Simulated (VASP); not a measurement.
# GaP (P1) in VASP: further runs, part 2 of 2

VASP 6.6.1. Earlier steps stand in the parts before.

### Step 3. Single point, PBE (dynamics (nvt langevin) at 800 K, volume x 1.02, from the last frame before)

INCAR reads:

```
PREC     = Accurate       # precision mode
ENCUT    = 520            # plane-wave cutoff, eV
EDIFF    = 1E-6           # SCF threshold, eV
ISMEAR   = -1             # smearing method
SIGMA    = 0.0689         # smearing width, eV
LREAL    = Auto         
LASPH    = True           # aspherical terms in the spheres
NELM     = 60             # most SCF steps
ALGO     = Normal         # electronic algorithm
ISIF     = 2              # what is computed and relaxed
LWAVE    = False          # write WAVECAR
LCHARG   = False          # write CHGCAR
GGA      = PE             # functional
NBANDS   = 86             # bands
```

KPOINTS reads:

```
Automatic mesh
0
Gamma
  2 2 2
  0.5 0.5 0.5
```

POSCAR reads:

```
GaP
1.0
    3.9117664013      6.7753781544      0.0000000000
    7.8235328027      0.0000000000      0.0000000000
    3.9117664013      2.2584593848     -6.4733994878
Ga P
8 8
Direct
    0.4557005671      0.4460101194      0.6708056576
    0.4497625944      0.9225943980      0.6931748934
    0.9182706712      0.4550300951      0.7015822225
    0.9343944994      0.9400654723      0.6731030594
    0.5459125863      0.5963884883      0.2914224595
    0.5722093656      0.0313538265      0.3132986005
    0.0401094414      0.5776596077      0.3131184788
    0.0463547371      0.0839139430      0.2844120780
    0.0347143755      0.0717627501      0.8073747047
    0.0699757766      0.5519104152      0.8322109597
    0.5558817893      0.0707312247      0.8050734409
    0.5316133146      0.5597093366      0.8480178012
    0.9569653600      0.9284344952      0.1518366048
    0.9480270669      0.4347840947      0.1745300907
    0.4266484688      0.9661773785      0.1467913423
    0.4282479591      0.4259228325      0.2081087383
```

Potentials or basis: VASP PAW PBE potentials, release 64 (Ga_d, P).

Command:

```sh
> cat potpaw_PBE.64/Ga_d/POTCAR potpaw_PBE.64/P/POTCAR > POTCAR
> mpirun -np 1 vasp_std > vasp.out
```

OUTCAR:

```text
PREC = Accurate
   ENCUT = 520
   EDIFF = 1E-6
   ISMEAR = -1
   LREAL = Auto
   LASPH = True
   NELM = 60
   ISIF = 2
   GGA = PE

 ion  position               nearest neighbor table
   1  0.456  0.446  0.671-  12 2.38  11 2.41   5 2.47  10 2.48
   2  0.450  0.923  0.693-  12 2.34  11 2.35   6 2.46   9 2.66
   3  0.918  0.455  0.702-  10 2.44   9 2.46  12 2.48   7 2.52
   4  0.934  0.940  0.673-   9 2.35  11 2.42  10 2.50   8 2.52
   5  0.546  0.596  0.291-  15 2.37  16 2.40   1 2.47  14 2.58
   6  0.572  0.031  0.313-  15 2.45   2 2.46  13 2.47  16 2.53
[... 8 lines left out ...]
  15  0.427  0.966  0.147-  11 2.21   5 2.37   8 2.43   6 2.45
  16  0.428  0.426  0.208-  12 2.33   5 2.40   7 2.49   6 2.53

  LATTYP: Found a trigonal (rhomboedric) cell.
 ALAT       =     7.8935072116
 COS(alpha) =     0.5088255135

  Lattice vectors:

 A1 = (  -0.0000000000,  -4.5169187696,  -6.4733994878)
 A2 = (  -3.9117664014,   2.2584593848,  -6.4733994878)
 A3 = (   3.9117664013,   2.2584593848,  -6.4733994878)

Analysis of symmetry for initial positions (statically):
=====================================================================
 Subroutine PRICEL returns:
 Original cell was already a primitive cell.

 Routine SETGRP: Setting up the symmetry group for a
 trigonal (rhombohedral) supercell.

 Subroutine GETGRP returns: Found  1 space group operations
 (whereof  1 operations were pure point group operations)
 out of a pool of 12 trial point group operations.

The static configuration has the point symmetry C_1 .

Analysis of symmetry for dynamics (positions and initial velocities):
=====================================================================
 Subroutine PRICEL returns:
 Original cell was already a primitive cell.

 Routine SETGRP: Setting up the symmetry group for a
 trigonal (rhombohedral) supercell.

 Subroutine GETGRP returns: Found  1 space group operations
 (whereof  1 operations were pure point group operations)
 out of a pool of 12 trial point group operations.

The dynamic configuration has the point symmetry C_1 .

 Subroutine INISYM returns: Found  1 space group operations
 (whereof  1 operations are pure point group operations),
 and found     1 'primitive' translations

----------------------------------------------------------------------------------------

                                     Primitive cell

  volume of cell :     343.1380

  direct lattice vectors                    reciprocal lattice vectors
     3.911766401  6.775378154  0.000000000     0.000000000  0.147593238  0.051492780
     7.823532803  0.000000000  0.000000000     0.127819493 -0.073796619  0.051492780
     3.911766401  2.258459385 -6.473399488     0.000000000  0.000000000 -0.154478339

  length of vectors
     7.823532803  7.823532803  7.893507212     0.156317850  0.156317850  0.154478339

  position of ions in fractional coordinates (direct lattice)
     0.455700567  0.446010119  0.670805658
     0.449762594  0.922594398  0.693174893
     0.918270671  0.455030095  0.701582223
     0.934394499  0.940065472  0.673103059
     0.545912586  0.596388488  0.291422459
     0.572209366  0.031353827  0.313298600
[... 56 lines left out ...]
 Following reciprocal coordinates:
            Coordinates               Weight
  0.250000  0.250000  0.250000      2.000000
 -0.000000  0.250000 -0.000000      2.000000
 -0.250000  0.000000  0.000000      2.000000
 -0.250000  0.250000  0.250000      2.000000
  0.500000  0.250000 -0.000000      2.000000
 -0.250000  0.500000 -0.000000      2.000000
 -0.250000  0.250000 -0.250000      2.000000
  0.500000  0.250000  0.500000      2.000000
 -0.250000  0.500000  0.500000      2.000000
 -0.250000 -0.250000  0.250000      2.000000
  0.000000 -0.250000  0.500000      2.000000
  0.250000  0.000000  0.500000      2.000000
   k-points           NKPTS =     12   k-points in BZ     NKDIM =     12   number of bands    NBANDS=     86
   number of dos      NEDOS =    301   number of ions     NIONS =     16
   total plane-waves  NPLWV = 216000
   dimension x,y,z NGX =    60 NGY =   60 NGZ =   60
   dimension x,y,z NGXF=   120 NGYF=  120 NGZF=  120
   ions per type =               8   8
   NGX,Y,Z   is equivalent  to a cutoff of  12.75, 12.75, 12.64 a.u.
   NGXF,Y,Z  is equivalent  to a cutoff of  25.50, 25.50, 25.27 a.u.
 SYSTEM =  unknown system
   PREC   = accura    normal or accurate (medium, high low for compatibility)
   ISTART =      0    job   : 0-new  1-cont  2-samecut
   ICHARG =      2    charge: 1-file 2-atom 10-const
   ISPIN  =      1    spin polarized calculation?
   LNONCOLLINEAR =      F non collinear calculations
   LSORBIT =      F    spin-orbit coupling
   LASPH  =      T    aspherical Exc in radial PAW
   ENCUT  =  520.0 eV  38.22 Ry    6.18 a.u.  14.55 14.55 14.68*2*pi/ulx,y,z
   NELM   =     60;   NELMIN=  2; NELMDL= -5     # of ELM steps
   EDIFF  = 0.1E-05   stopping-criterion for ELM
   LREAL  =      T    real-space projection
   EDIFFG = 0.1E-04   stopping-criterion for IOM
   NSW    =      0    number of steps for IOM
[... 5 lines left out ...]
   TEBEG  =    0.0;   TEEND  =   0.0 temperature during run
   PSTRESS=    0.0 pullay stress
   NELECT =     144.0000    total number of electrons
   NUPDOWN=      -1.0000    fix difference up-down
   EMIN   =  10.00;   EMAX   =-10.00  energy-range for DOS
   EFERMI =   0.00;   METHOD = LEGACY
   ISMEAR =    -1;   SIGMA  =   0.07  broadening in eV -4-tet -1-fermi 0-gaus
   EFERMI_NEDOS =   21; number of points for ismear=-14 and -15
   IALGO  =     38    algorithm
   IMIX   =      4    mixing-type and parameters
     AMIX     =   0.40;   BMIX     =  1.00
     AMIX_MAG =   1.60;   BMIX_MAG =  1.00
  volume/ion in A,a.u.               =      21.45       144.73
  Fermi-wavevector in a.u.,A,eV,Ry     =   1.225668  2.316176 20.439503  1.502261
  Thomas-Fermi vector in A             =   2.360697
   LORBIT       =      0    0 simple, 1 ext, 2 COOP (PROOUT), +10 PAW based schemes
   GGA     = PE    functional components
   LHFCALC =     F    Hartree Fock is set to
   AEXX    =    0.0000 exact exchange contribution
   IVDW    =     0    specifies the selected vdW correction
   LEPSILON=     F    determine dielectric tensor
   LRPA    =     F    only Hartree local field effects (RPA)
 non-spin polarized calculation
  energy-cutoff  :      520.00
  volume of cell :      343.14
 maximum number of plane-waves:      9266
 NGX is ok and might be reduce to    60
   NGX = 29   NGY = 29   NGZ = 29

 number of electron     144.0000007 magnetization

 Free energy of the ion-electron system (eV)
  ---------------------------------------------------
  ext. energy  EPLUGINS =         0.00000000
  ---------------------------------------------------
  free energy    TOTEN  =       -69.90400399 eV

  energy without entropy =      -69.90358839  energy(sigma->0) =      -69.90379619

 E-fermi :   4.8677     XC(G=0):  -9.5935

 val. band max:        4.3984326064   @ k =  -0.0000   0.2500  -0.0000
 cond. band min:       5.3294733092   @ k =  -0.2500   0.0000   0.0000
 fundamental gap:      0.9310407028
 Fermi energy:         4.8676788752

 k-point     1 :       0.2500    0.2500    0.2500
  band No.  band energies     occupation
      1     -10.4472      2.00000
      2     -10.4048      2.00000
      3     -10.3899      2.00000
      4     -10.3748      2.00000
      5     -10.3346      2.00000
      6     -10.3101      2.00000
[... 1033 lines left out ...]
     83       8.0108      0.00000
     84       8.1464      0.00000
 [bands above 84 left out]

------------------------ aborting loop because EDIFF is reached ----------------------------------------

  FORCE on cell =-STRESS in cart. coord.  units (eV):
  Direction    XX          YY          ZZ          XY          YZ          ZX
  --------------------------------------------------------------------------------------
  -------------------------------------------------------------------------------------
  Total        0.2420905     -5.4017729     -2.5209074     -0.8481808     -1.4240053      0.6321386
  in kB        1.1303670    -25.2219143    -11.7706004     -3.9603189     -6.6489542      2.9515764
  external PRESSURE =     -11.9540492 kB  Pullay stress =       0.0000000 kB

 VOLUME and BASIS-vectors are now :
 -----------------------------------------------------------------------------
  energy-cutoff  :      520.00
  volume of cell :      343.14
      direct lattice vectors                 reciprocal lattice vectors
     3.911766401  6.775378154  0.000000000     0.000000000  0.147593238  0.051492780
     7.823532803  0.000000000  0.000000000     0.127819493 -0.073796619  0.051492780
     3.911766401  2.258459385 -6.473399488     0.000000000  0.000000000 -0.154478339

 POSITION                                       TOTAL-FORCE (eV/Angst)
 -----------------------------------------------------------------------------------
      7.89600      4.60253     -4.34239         0.029434     -0.595673     -0.434429
     11.68885      4.61282     -4.48720        -0.163768     -1.306170     -0.012571
      9.89643      7.80613     -4.54162        -0.212751     -0.200696     -0.184282
     13.64279      7.85105     -4.35726        -0.470359      0.090266     -0.192116
      7.94132      4.35693     -1.88649        -0.422188      0.688046      0.114294
      3.70920      4.58451     -2.02811         0.458731     -0.027847      0.513996
[... 8 lines left out ...]
      9.80208      3.22223     -0.95024         0.156253      0.345293     -0.339115
      5.82150      3.37155     -1.34717        -0.237228     -0.272577      0.925730
 -----------------------------------------------------------------------------------
    total drift:                                0.004406     -0.007070      0.002316

  FREE ENERGIE OF THE ION-ELECTRON SYSTEM (eV)
  ---------------------------------------------------
  free  energy   TOTEN  =       -69.9040039948 eV

  energy  without entropy=      -69.9035883900  energy(sigma->0) =      -69.90379619
```

Run time: 6.3 min. Hardware: 1 thread of Intel Xeon 6975P-C (Granite Rapids), shared host; peak memory 0.59 GiB.

Results:

```
Free energy            : -69.9040 eV
Pressure               : -1.2 GPa
Largest force          : 1.889 eV/Å
Band gap on the k mesh : 0.93 eV, indirect (least direct gap 1.03 eV)
```

Forces in eV/Å, atoms in the order of the input:
```
Ga   0.029 -0.596 -0.434
Ga  -0.164 -1.306 -0.013
Ga  -0.213 -0.201 -0.184
Ga  -0.470  0.090 -0.192
Ga  -0.422  0.688  0.114
Ga   0.459 -0.028  0.514
Ga  -0.803  1.126 -0.515
Ga  -1.125  0.722 -0.556
P    0.590  1.313 -0.053
P   -0.029 -0.417  0.611
P    0.048  0.284 -0.128
P    0.008  1.006 -0.691
P    1.067 -1.301  0.460
P    1.106 -1.453  0.482
P    0.156  0.345 -0.339
P   -0.237 -0.273  0.926
```

Caveat: forces of over 1 eV/Å act on the atoms, so gaps and moduli don't describe the material at rest. A k mesh can miss the band edges.

### Step 4. Single point, PBE (dynamics (nvt langevin) at 800 K, volume x 1.02, from the last frame before)

INCAR reads:

```
SYSTEM = GaP
  PREC = Accurate
  ENCUT = 520
  EDIFF = 1E-6
  ISMEAR = -1
  SIGMA = 0.0689
  LREAL = Auto
  LASPH = .True.
  NELM = 100
  ALGO = Normal
  ISIF = 2
  LWAVE = .False.
  LCHARG = .False.
  GGA = PE
  NBANDS = 86
```

KPOINTS is that of step 3.

POSCAR reads:

```
GaP
1.0
    3.9117664013      6.7753781544      0.0000000000
    7.8235328027      0.0000000000      0.0000000000
    3.9117664013      2.2584593848     -6.4733994878
Ga P
8 8
Direct
    0.4396325717      0.4717023069      0.6653226034
    0.4244071668      0.9216882082      0.7052612787
    0.9203643334      0.4582002003      0.7105793499
    0.9278376792      0.9312945135      0.6694399146
    0.5322769780      0.5993230440      0.3045333451
    0.5584097032      0.0314603843      0.3123607625
    0.0360925095      0.5682376590      0.3113160255
    0.0411774369      0.0892784509      0.2729857787
    0.0619960520      0.0616438085      0.8026689856
    0.0670170516      0.5542758234      0.8381399928
    0.5651874893      0.0857948253      0.7806746686
    0.5488459720      0.5350643835      0.8711243622
    0.9101440080      0.9674986283      0.1567511787
    0.9012560519      0.4706525144      0.1822456659
    0.4312225847      0.9755660523      0.1283228390
    0.4285994184      0.4231401641      0.2035958081
```

Potentials or basis: VASP PAW PBE potentials, release 64 (Ga_d, P).

Command:

```sh
> cat potpaw_PBE.64/Ga_d/POTCAR potpaw_PBE.64/P/POTCAR > POTCAR
> mpirun -np 1 vasp_std > vasp.out
```

OUTCAR:

```text
SYSTEM = GaP
   PREC = Accurate
   ENCUT = 520
   EDIFF = 1E-6
   ISMEAR = -1
   LREAL = Auto
   LASPH = .True.
   NELM = 100
   ISIF = 2
   GGA = PE

 ion  position               nearest neighbor table
   1  0.440  0.472  0.665-   5 2.34  10 2.41  11 2.47  12 2.49
   2  0.424  0.922  0.705-   9 2.32  11 2.46  12 2.49   6 2.55
   3  0.920  0.458  0.711-  10 2.38  12 2.40   9 2.55   7 2.60
   4  0.928  0.931  0.669-  11 2.33  10 2.45   9 2.54   8 2.57
   5  0.532  0.599  0.305-   1 2.34  14 2.36  15 2.43  16 2.46
   6  0.558  0.031  0.312-  13 2.28  15 2.41  16 2.51   2 2.55
[... 1268 lines left out ...]
  Total       -5.6076716     -0.7574808     -2.2023938      1.4606368      1.2200634     -1.1797047
  in kB      -26.1832948     -3.5368233    -10.2833994      6.8199938      5.6967102     -5.5082679
  external PRESSURE =     -13.3345058 kB  Pullay stress =       0.0000000 kB

 VOLUME and BASIS-vectors are now :
 -----------------------------------------------------------------------------
  energy-cutoff  :      520.00
  volume of cell :      343.14
      direct lattice vectors                 reciprocal lattice vectors
     3.911766401  6.775378154  0.000000000     0.000000000  0.147593238  0.051492780
     7.823532803  0.000000000  0.000000000     0.127819493 -0.073796619  0.051492780
     3.911766401  2.258459385 -6.473399488     0.000000000  0.000000000 -0.154478339

 POSITION                                       TOTAL-FORCE (eV/Angst)
 -----------------------------------------------------------------------------------
      8.01271      4.48128     -4.30690         0.014803      0.480613     -1.751383
     11.62986      4.46832     -4.56544        -0.185168      0.644987      0.221075
      9.96461      7.84063     -4.59986        -0.917389      0.215345      0.587109
     13.53419      7.79835     -4.33355         0.498697      0.996820      0.285550
      7.96223      4.29415     -1.97137        -0.189446     -0.597443      1.313314
      3.65238      4.48889     -2.02204         0.456933     -0.984849     -0.307373
[... 8 lines left out ...]
      9.82118      3.21151     -0.83069        -0.145678     -0.426503     -0.326736
      5.78345      3.36374     -1.31796         0.013568     -0.653033     -0.662118
 -----------------------------------------------------------------------------------
    total drift:                               -0.001361     -0.004794      0.001415

  FREE ENERGIE OF THE ION-ELECTRON SYSTEM (eV)
  ---------------------------------------------------
  free  energy   TOTEN  =       -69.6352158828 eV

  energy  without entropy=      -69.6344930659  energy(sigma->0) =      -69.63485447
```

OSZICAR:

```text
N       E                     dE             d eps       ncg     rms          rms(c)
DAV:   1     0.155813747703E+04    0.15581E+04   -0.61556E+04  2246   0.244E+03
DAV:   2     0.282479227475E+03   -0.12757E+04   -0.12267E+04  2080   0.713E+02
DAV:   3    -0.394902855046E+02   -0.32197E+03   -0.30238E+03  2554   0.224E+02
DAV:   4    -0.685492241805E+02   -0.29059E+02   -0.28364E+02  2410   0.652E+01
DAV:   5    -0.708052031764E+02   -0.22560E+01   -0.22420E+01  3080   0.181E+01    0.123E+01
DAV:   6    -0.697872736761E+02    0.10179E+01   -0.22440E+00  3114   0.121E+01    0.720E+00
DAV:   7    -0.696221632714E+02    0.16511E+00   -0.12240E+00  2384   0.651E+00    0.225E+00
DAV:   8    -0.696282864700E+02   -0.61232E-02   -0.23065E-01  2424   0.846E+00    0.509E-01
DAV:   9    -0.696315161111E+02   -0.32296E-02   -0.56907E-02  2616   0.365E+00    0.260E-01
DAV:  10    -0.696340525612E+02   -0.25365E-02   -0.27393E-02  2536   0.136E+00    0.166E-01
DAV:  11    -0.696349373177E+02   -0.88476E-03   -0.67364E-03  2592   0.139E+00    0.613E-02
DAV:  12    -0.696350100855E+02   -0.72768E-04   -0.17336E-03  2536   0.884E-01    0.352E-02
DAV:  13    -0.696352059860E+02   -0.19590E-03   -0.16730E-03  3352   0.247E-01    0.243E-02
DAV:  14    -0.696352139711E+02   -0.79851E-05   -0.62010E-05  2456   0.159E-01    0.962E-03
DAV:  15    -0.696352151229E+02   -0.11518E-05   -0.13445E-05  2416   0.480E-02    0.406E-03
DAV:  16    -0.696352158828E+02   -0.75988E-06   -0.57439E-06  2000   0.186E-02
   1 F= -.69635216E+02 E0= -.69634854E+02  d E =-.722817E-03
```

stdout:

```text
POSCAR found type information on POSCAR GaP
 POSCAR found :  2 types and      16 ions
 scaLAPACK will be used
 LDA part: xc-table for (Slater+PW92), standard interpolation
 POSCAR, INCAR and KPOINTS ok, starting setup
 FFT: planning ... GRIDC
 FFT: planning ... GRID_SOFT
 FFT: planning ... GRID
 WAVECAR not read
 entering main loop
```

Wall time 5.4 min (1 thread of Intel Xeon 6975P-C (Granite Rapids), shared host); peak memory 0.58 GiB.

What came out:

```yaml
Free_energy: -69.6352 eV
Pressure: -1.3 GPa
Largest_force: 2.019 eV/Å
Band_gap_on_the_k_mesh: 0.83 eV, indirect (least direct gap 0.92 eV)
```

Forces on the atoms (eV/Å):
```
Ga   0.015  0.481 -1.751
Ga  -0.185  0.645  0.221
Ga  -0.917  0.215  0.587
Ga   0.499  0.997  0.286
Ga  -0.189 -0.597  1.313
Ga   0.457 -0.985 -0.307
Ga   1.235  0.475 -0.545
Ga   0.184  0.431 -0.611
P    0.228 -1.300 -0.578
P    0.217 -1.001  0.129
P   -0.347 -0.543 -0.668
P    0.412 -0.271  1.398
P   -0.723  1.661  0.890
P   -0.753  0.872  0.626
P   -0.146 -0.427 -0.327
P    0.014 -0.653 -0.662
```

Caveat: forces of over 1 eV/Å act on the atoms, so gaps and moduli don't describe the material at rest. A k mesh can miss the band edges.
